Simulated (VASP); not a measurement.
# FeS2 (Pnnm) in VASP: further runs

Runs on FeS2. Level: r2SCAN. Tasks: single point.

Everything below comes from runs of VASP 6.6.1. Logs are shortened: lines on timing, memory, paths and dates and some standing lists are left out, and cuts for length are marked.

### Step 1. The cell of the first run

It takes space group Pnnm (No. 58, orthorhombic). The conventional cell has a = 4.431 Å, b = 5.401 Å, c = 3.379 Å, α = 90.00°, β = 90.00°, γ = 90.00°. Fe (site symmetry 2/m) has 6 S at 2.23 to 2.25 Å within 2.9 Å. Within 3.6 Å of S (site symmetry m) lie 12 S at 2.22 to 3.38 Å and 6 Fe at 2.23 to 3.60 Å.

### Step 2. Single point, r2SCAN

File POSCAR:

```
FeS2
1.0
    4.4308093748      0.0000000000      0.0000000000
    0.0000000000      5.4005596217      0.0000000000
    0.0000000000      0.0000000000      3.3792368391
Fe S
2 4
Direct
    0.5000000000      0.5000000000      0.5000000000
    0.0000000000      0.0000000000      0.0000000000
    0.2990463072      0.8778422783      0.5000000000
    0.7009536928      0.1221577217      0.5000000000
    0.2009536928      0.3778422783      0.0000000000
    0.7990463072      0.6221577217      0.0000000000
```

File INCAR.step1:

```
SYSTEM = FeS2
PREC     = Accurate       ! precision mode
ENCUT    = 660            ! plane-wave cutoff, eV
ISMEAR   = 0              ! smearing method
SIGMA    = 0.01           ! smearing width, eV
LREAL    = .FALSE.        ! projectors in reciprocal space
LASPH    = .TRUE.         ! aspherical terms in the spheres
NELM     = 120            ! most SCF steps
NBANDS   = 29             ! bands
GGA      = PE             ! functional
ALGO     = Normal         ! electronic algorithm
EDIFF    = 1E-5           ! SCF threshold, eV
LWAVE    = .TRUE.         ! write WAVECAR
LCHARG   = .FALSE.        ! write CHGCAR
GGA_COMPAT= .FALSE.
```

File INCAR.step2:

```
SYSTEM = FeS2
PREC     = Accurate       ! precision mode
ENCUT    = 660            ! plane-wave cutoff, eV
EDIFF    = 1E-6           ! SCF threshold, eV
ISMEAR   = 0              ! smearing method
SIGMA    = 0.01           ! smearing width, eV
LREAL    = .FALSE.        ! projectors in reciprocal space
LASPH    = .TRUE.         ! aspherical terms in the spheres
NELM     = 120            ! most SCF steps
ALGO     = Normal         ! electronic algorithm
ISIF     = 2              ! what is computed and relaxed
LWAVE    = .FALSE.        ! write WAVECAR
LCHARG   = .FALSE.        ! write CHGCAR
METAGGA  = R2SCAN         ! meta-GGA
LMIXTAU  = .TRUE.       
NBANDS   = 29             ! bands
ISTART   = 1            
GGA_COMPAT= .FALSE.
```

File KPOINTS:

```
Automatic mesh
0
G
  6 4 6
  0 0 0
```

Potentials or basis: VASP PAW PBE potentials, release 64 (Fe, S).

On the command line:

```console
$ cat potpaw_PBE.64/Fe/POTCAR potpaw_PBE.64/S/POTCAR > POTCAR
$ cp INCAR.step1 INCAR
$ mpirun -np 1 vasp_std > vasp.out
$ cp INCAR.step2 INCAR
$ mpirun -np 1 vasp_std > vasp.out
```

OUTCAR:

```text
SYSTEM = FeS2
   PREC = Accurate
   ENCUT = 660
   EDIFF = 1E-6
   ISMEAR = 0
   LREAL = .FALSE.
   LASPH = .TRUE.
   NELM = 120
   ISIF = 2
   METAGGA = R2SCAN
   ISTART = 1

 ion  position               nearest neighbor table
   1  0.500  0.500  0.500-   3 2.23   4 2.23   5 2.25   6 2.25   5 2.25   6 2.25
   2  0.000  0.000  0.000-   5 2.23   6 2.23   3 2.25   4 2.25   3 2.25   4 2.25
   3  0.299  0.878  0.500-   4 2.22   1 2.23   2 2.25   2 2.25
   4  0.701  0.122  0.500-   3 2.22   1 2.23   2 2.25   2 2.25
   5  0.201  0.378  0.000-   6 2.22   2 2.23   1 2.25   1 2.25
   6  0.799  0.622  0.000-   5 2.22   2 2.23   1 2.25   1 2.25

  LATTYP: Found a simple orthorhombic cell.
 ALAT       =     3.3792368391
 B/A-ratio  =     1.3111863967
 C/A-ratio  =     1.5981595487

  Lattice vectors:

 A1 = (   0.0000000000,   0.0000000000,   3.3792368391)
 A2 = (   4.4308093748,   0.0000000000,   0.0000000000)
 A3 = (   0.0000000000,   5.4005596217,   0.0000000000)

Analysis of symmetry for initial positions (statically):
=====================================================================
 Subroutine PRICEL returns:
 Original cell was already a primitive cell.

 Routine SETGRP: Setting up the symmetry group for a
 simple orthorhombic supercell.

 Subroutine GETGRP returns: Found  8 space group operations
 (whereof  4 operations were pure point group operations)
 out of a pool of  8 trial point group operations.

The static configuration has the point symmetry C_2h.
 The point group associated with its full space group is D_2h.

Analysis of symmetry for dynamics (positions and initial velocities):
=====================================================================
 Subroutine PRICEL returns:
 Original cell was already a primitive cell.

 Routine SETGRP: Setting up the symmetry group for a
 simple orthorhombic supercell.

 Subroutine GETGRP returns: Found  8 space group operations
 (whereof  4 operations were pure point group operations)
 out of a pool of  8 trial point group operations.

The dynamic configuration has the point symmetry C_2h.
 The point group associated with its full space group is D_2h.

 Subroutine INISYM returns: Found  8 space group operations
 (whereof  4 operations are pure point group operations),
 and found     1 'primitive' translations

----------------------------------------------------------------------------------------

                                     Primitive cell

  volume of cell :      80.8613

  direct lattice vectors                    reciprocal lattice vectors
     4.430809375  0.000000000  0.000000000     0.225692400  0.000000000  0.000000000
     0.000000000  5.400559622  0.000000000     0.000000000  0.185165996  0.000000000
     0.000000000  0.000000000  3.379236839     0.000000000  0.000000000  0.295924804

  length of vectors
     4.430809375  5.400559622  3.379236839     0.225692400  0.185165996  0.295924804

  position of ions in fractional coordinates (direct lattice)
     0.500000000  0.500000000  0.500000000
     0.000000000  0.000000000  0.000000000
     0.299046307  0.877842278  0.500000000
     0.700953693  0.122157722  0.500000000
     0.200953693  0.377842278  0.000000000
     0.799046307  0.622157722  0.000000000

  ion indices of the primitive-cell ions
   primitive index   ion index
                 1           1
                 2           2
                 3           3
                 4           4
                 5           5
                 6           6

----------------------------------------------------------------------------------------

 KPOINTS: Automatic mesh

Automatic generation of k-mesh.
 Grid dimensions read from file:
 generate k-points for:    6    4    6

 Generating k-lattice:

  Cartesian coordinates                     Fractional coordinates (reciprocal lattice)
     0.037615400  0.000000000  0.000000000     0.166666667  0.000000000  0.000000000
     0.000000000  0.046291499  0.000000000     0.000000000  0.250000000  0.000000000
     0.000000000  0.000000000  0.049320801     0.000000000  0.000000000  0.166666667

  Length of vectors
     0.037615400  0.046291499  0.049320801

  Shift w.r.t. Gamma in fractional coordinates (k-lattice)
     0.000000000  0.000000000  0.000000000

 Subroutine IBZKPT returns following result:
 ===========================================

 Found     48 irreducible k-points:

 Following reciprocal coordinates:
            Coordinates               Weight
  0.000000  0.000000  0.000000      1.000000
  0.166667  0.000000  0.000000      2.000000
  0.333333  0.000000  0.000000      2.000000
  0.500000  0.000000  0.000000      1.000000
  0.000000  0.250000  0.000000      2.000000
  0.166667  0.250000  0.000000      4.000000
[... 16 lines left out ...]
  0.333333  0.500000  0.166667      4.000000
  0.500000  0.500000  0.166667      2.000000
 [... further k-points ...]
   k-points           NKPTS =     48   k-points in BZ     NKDIM =     48   number of bands    NBANDS=     29
   number of dos      NEDOS =    301   number of ions     NIONS =      6
   total plane-waves  NPLWV =  53760
   dimension x,y,z NGX =    40 NGY =   48 NGZ =   28
   dimension x,y,z NGXF=    80 NGYF=   96 NGZF=   56
   ions per type =               2   4
   NGX,Y,Z   is equivalent  to a cutoff of  15.01, 14.78, 13.77 a.u.
   NGXF,Y,Z  is equivalent  to a cutoff of  30.02, 29.55, 27.55 a.u.
 SYSTEM =  FeS2
   PREC   = accura    normal or accurate (medium, high low for compatibility)
   ISTART =      1    job   : 0-new  1-cont  2-samecut
   ICHARG =      0    charge: 1-file 2-atom 10-const
   ISPIN  =      1    spin polarized calculation?
   LNONCOLLINEAR =      F non collinear calculations
   LSORBIT =      F    spin-orbit coupling
   LASPH  =      T    aspherical Exc in radial PAW
   ENCUT  =  660.0 eV  48.51 Ry    6.96 a.u.   9.28 11.31  7.08*2*pi/ulx,y,z
   NELM   =    120;   NELMIN=  2; NELMDL=  0     # of ELM steps
   EDIFF  = 0.1E-05   stopping-criterion for ELM
   LREAL  =      F    real-space projection
   EDIFFG = 0.1E-04   stopping-criterion for IOM
   NSW    =      0    number of steps for IOM
   IBRION =     -1    ionic relax: 0-MD 1-quasi-New 2-CG
   NFREE  =      0    steps in history (QN), initial steepest desc. (CG)
   ISIF   =      2    stress and relaxation
   ISYM   =      2    0-nonsym 1-usesym 2-fastsym
   POTIM  = 0.5000    time-step for ionic-motion
   TEBEG  =    0.0;   TEEND  =   0.0 temperature during run
   PSTRESS=    0.0 pullay stress
   NELECT =      40.0000    total number of electrons
   NUPDOWN=      -1.0000    fix difference up-down
   EMIN   =  10.00;   EMAX   =-10.00  energy-range for DOS
   EFERMI =   0.00;   METHOD = LEGACY
   ISMEAR =     0;   SIGMA  =   0.01  broadening in eV -4-tet -1-fermi 0-gaus
   EFERMI_NEDOS =   21; number of points for ismear=-14 and -15
   IALGO  =     38    algorithm
   IMIX   =      4    mixing-type and parameters
     AMIX     =   0.40;   BMIX     =  1.00
     AMIX_MAG =   1.60;   BMIX_MAG =  1.00
  volume/ion in A,a.u.               =      13.48        90.95
  Fermi-wavevector in a.u.,A,eV,Ry     =   1.294736  2.446697 22.808020  1.676342
  Thomas-Fermi vector in A             =   2.426300
   LORBIT       =      0    0 simple, 1 ext, 2 COOP (PROOUT), +10 PAW based schemes
   METAGGA = R2SCAN    functional components
   LHFCALC =     F    Hartree Fock is set to
   AEXX    =    0.0000 exact exchange contribution
   IVDW    =     0    specifies the selected vdW correction
   LEPSILON=     F    determine dielectric tensor
   LRPA    =     F    only Hartree local field effects (RPA)
 non-spin polarized calculation
 Gauss-broadening in eV      SIGMA  =   0.01
  energy-cutoff  :      660.00
  volume of cell :       80.86
 maximum number of plane-waves:      3144
 NGX is ok and might be reduce to    40

 number of electron      39.9999995 magnetization

 Free energy of the ion-electron system (eV)
  ---------------------------------------------------
  ext. energy  EPLUGINS =         0.00000000
  ---------------------------------------------------
  free energy    TOTEN  =       -63.86917964 eV

  energy without entropy =      -63.86917964  energy(sigma->0) =      -63.86917964

 E-fermi :   7.6350     XC(G=0): -12.4546

 val. band max:        7.5824740041   @ k =   0.3333   0.0000   0.0000
 cond. band min:       8.9961973264   @ k =   0.0000   0.5000   0.5000
 fundamental gap:      1.4137233222
 Fermi energy:         7.6349934290

 k-point     1 :       0.0000    0.0000    0.0000
  band No.  band energies     occupation
      1      -9.8949      2.00000
      2      -7.5141      2.00000
      3      -5.3197      2.00000
      4      -4.5766      2.00000
      5      -0.2470      2.00000
      6       1.4204      2.00000
[... 21 lines left out ...]
     28      14.0929      0.00000
     29      15.7393      0.00000

 k-point     2 :       0.1667    0.0000    0.0000
  band No.  band energies     occupation
      1      -9.7204      2.00000
      2      -7.5076      2.00000
      3      -5.3537      2.00000
      4      -5.1221      2.00000
      5       0.5235      2.00000
      6       0.6821      2.00000
[... 21 lines left out ...]
     28      14.4047      0.00000
     29      14.9637      0.00000

 k-point     3 :       0.3333    0.0000    0.0000
  band No.  band energies     occupation
      1      -9.2154      2.00000
      2      -7.7379      2.00000
      3      -5.7760      2.00000
      4      -5.4993      2.00000
      5      -0.1572      2.00000
      6       0.1773      2.00000
[... 638 lines left out ...]
      5       0.7364      2.00000
      6       0.7364      2.00000
[... 21 lines left out ...]
     28      15.1910      0.00000
     29      15.8447      0.00000

 k-point    24 :       0.5000    0.5000    0.1667
  band No.  band energies     occupation
      1      -8.0074      2.00000
      2      -8.0074      2.00000
      3      -6.2495      2.00000
      4      -6.2495      2.00000
      5       1.1256      2.00000
      6       1.1256      2.00000
[... 21 lines left out ...]
     28      15.1437      0.00000
     29      15.7772      0.00000

 [... further k-points ...]

------------------------ aborting loop because EDIFF is reached ----------------------------------------

  FORCE on cell =-STRESS in cart. coord.  units (eV):
  Direction    XX          YY          ZZ          XY          YZ          ZX
  --------------------------------------------------------------------------------------
  -------------------------------------------------------------------------------------
  Total       -0.1039061     -0.0134533      0.0690816     -0.0000000      0.0000000      0.0000000
  in kB       -2.0587867     -0.2665617      1.3687756     -0.0000000      0.0000000      0.0000000
  external PRESSURE =      -0.3188576 kB  Pullay stress =       0.0000000 kB

 VOLUME and BASIS-vectors are now :
 -----------------------------------------------------------------------------
  energy-cutoff  :      660.00
  volume of cell :       80.86
      direct lattice vectors                 reciprocal lattice vectors
     4.430809375  0.000000000  0.000000000     0.225692400  0.000000000  0.000000000
     0.000000000  5.400559622  0.000000000     0.000000000  0.185165996  0.000000000
     0.000000000  0.000000000  3.379236839     0.000000000  0.000000000  0.295924804

 POSITION                                       TOTAL-FORCE (eV/Angst)
 -----------------------------------------------------------------------------------
      2.21540      2.70028      1.68962        -0.000000      0.000000      0.000000
      0.00000      0.00000      0.00000        -0.000000      0.000000      0.000000
      1.32502      4.74084      1.68962         0.058758      0.038510      0.000000
      3.10579      0.65972      1.68962        -0.058758     -0.038510      0.000000
      0.89039      2.04056      0.00000        -0.058758      0.038510      0.000000
      3.54042      3.36000      0.00000         0.058758     -0.038510      0.000000
 -----------------------------------------------------------------------------------
    total drift:                               -0.000000      0.000000     -0.000000

  FREE ENERGIE OF THE ION-ELECTRON SYSTEM (eV)
  ---------------------------------------------------
  free  energy   TOTEN  =       -63.8691796405 eV

  energy  without entropy=      -63.8691796405  energy(sigma->0) =      -63.86917964
```

It took 15 min on 1 thread of Oxide Virtual Turin-like, shared host; peak memory 0.28 GiB.

Results:

- Free energy: -63.8692 eV
- Pressure: 0.0 GPa
- Largest force: 0.070 eV/Å
- Band gap on the k mesh: 1.41 eV (least direct gap 1.67 eV)

Forces in eV/Å, atoms in the order of the input:
```
Fe   0.000  0.000  0.000
Fe   0.000  0.000  0.000
S    0.059  0.039  0.000
S   -0.059 -0.039  0.000
S   -0.059  0.039  0.000
S    0.059 -0.039  0.000
```

Caveat: the PAW data sets were made with another functional, which shifts forces and pressure a little.

### Step 3. Single point, r2SCAN (13.88 Å³/atom)

This run uses another cell than the first one, of 13.88 Å³/atom.

POSCAR, as its differences from that of step 2:

```diff
@@ -2,5 +2,5 @@
 1.0
-    4.4308093748      0.0000000000      0.0000000000
-    0.0000000000      5.4005596217      0.0000000000
-    0.0000000000      0.0000000000      3.3792368391
+    4.4746816278      0.0000000000      0.0000000000
+    0.0000000000      5.4540339868      0.0000000000
+    0.0000000000      0.0000000000      3.4126968056
 Fe S
```

File INCAR.step1:

```
SYSTEM = FeS2
PREC = Accurate
ENCUT = 660
ISMEAR = 0
SIGMA = 0.01
LREAL = .FALSE.
LASPH = .TRUE.
NELM = 120
NBANDS = 29
GGA = PE
ALGO = Normal
EDIFF = 1E-5
LWAVE = .TRUE.
LCHARG = .FALSE.
GGA_COMPAT = .FALSE.
```

File INCAR.step2:

```
SYSTEM = FeS2
PREC = Accurate
ENCUT = 660
EDIFF = 1E-6
ISMEAR = 0
SIGMA = 0.01
LREAL = .FALSE.
LASPH = .TRUE.
NELM = 120
ALGO = Normal
ISIF = 2
LWAVE = .FALSE.
LCHARG = .FALSE.
METAGGA = R2SCAN
LMIXTAU = .TRUE.
NBANDS = 29
ISTART = 1
GGA_COMPAT = .FALSE.
```

File KPOINTS:

```
regular mesh
0
G
  6 4 6
  0 0 0
```

Potentials or basis: VASP PAW PBE potentials, release 64 (Fe, S).

On the command line:

```console
$ cat potpaw_PBE.64/Fe/POTCAR potpaw_PBE.64/S/POTCAR > POTCAR
$ cp INCAR.step1 INCAR
$ mpirun -np 1 vasp_std > vasp.out
$ cp INCAR.step2 INCAR
$ mpirun -np 1 vasp_std > vasp.out
```

Run time: 14 min. Hardware: 1 thread of Oxide Virtual Turin-like, shared host; peak memory 0.29 GiB.

The run converged. Its results:

```
Free energy            : -63.8363 eV
Pressure               : -4.4 GPa
Largest force          : 0.079 eV/Å
Band gap on the k mesh : 1.35 eV (least direct gap 1.62 eV)
```

Forces in eV/Å, atoms in the order of the input:
```
Fe   0.000  0.000  0.000
Fe   0.000  0.000  0.000
S    0.048  0.062  0.000
S   -0.048 -0.062  0.000
S   -0.048  0.062  0.000
S    0.048 -0.062  0.000
```

Stress tensor (GPa, compression positive):
```
-4.44  0.00  0.00
 0.00 -4.52  0.00
 0.00  0.00 -4.10
```

Levels at points of the mesh, in eV from the valence-band top:
| k point | band 17 | band 18 | band 19 | band 20 | band 21 | band 22 | band 23 | band 24 |
| --- | --- | --- | --- | --- | --- | --- | --- | --- |
| (0.00, 0.00, 0.00) | -0.87 | -0.67 | -0.64 | -0.31 | 1.53 | 1.76 | 3.08 | 3.44 |
| (0.50, 0.00, 0.00) | -0.60 | -0.60 | 0.00 | 0.00 | 2.21 | 2.21 | 2.24 | 2.24 |
| (0.00, 0.50, 0.00) | -0.74 | -0.74 | -0.28 | -0.28 | 1.47 | 1.47 | 2.76 | 2.76 |
| (0.50, 0.50, 0.00) | -0.98 | -0.98 | -0.75 | -0.75 | 1.72 | 1.72 | 2.34 | 2.34 |
| (0.00, 0.00, 0.50) | -0.81 | -0.81 | -0.39 | -0.39 | 1.91 | 1.91 | 2.09 | 2.09 |
| (0.50, 0.00, 0.50) | -0.66 | -0.66 | -0.36 | -0.36 | 1.89 | 1.89 | 2.32 | 2.32 |
| (0.00, 0.50, 0.50) | -1.26 | -1.26 | -0.38 | -0.38 | 1.35 | 1.35 | 2.59 | 2.59 |
| (0.50, 0.50, 0.50) | -0.52 | -0.52 | -0.37 | -0.37 | 1.98 | 1.98 | 2.47 | 2.47 |

Caveat: the cell stands under tension; the PAW data sets were made with another functional, which shifts forces and pressure a little. A k mesh can miss the band edges.
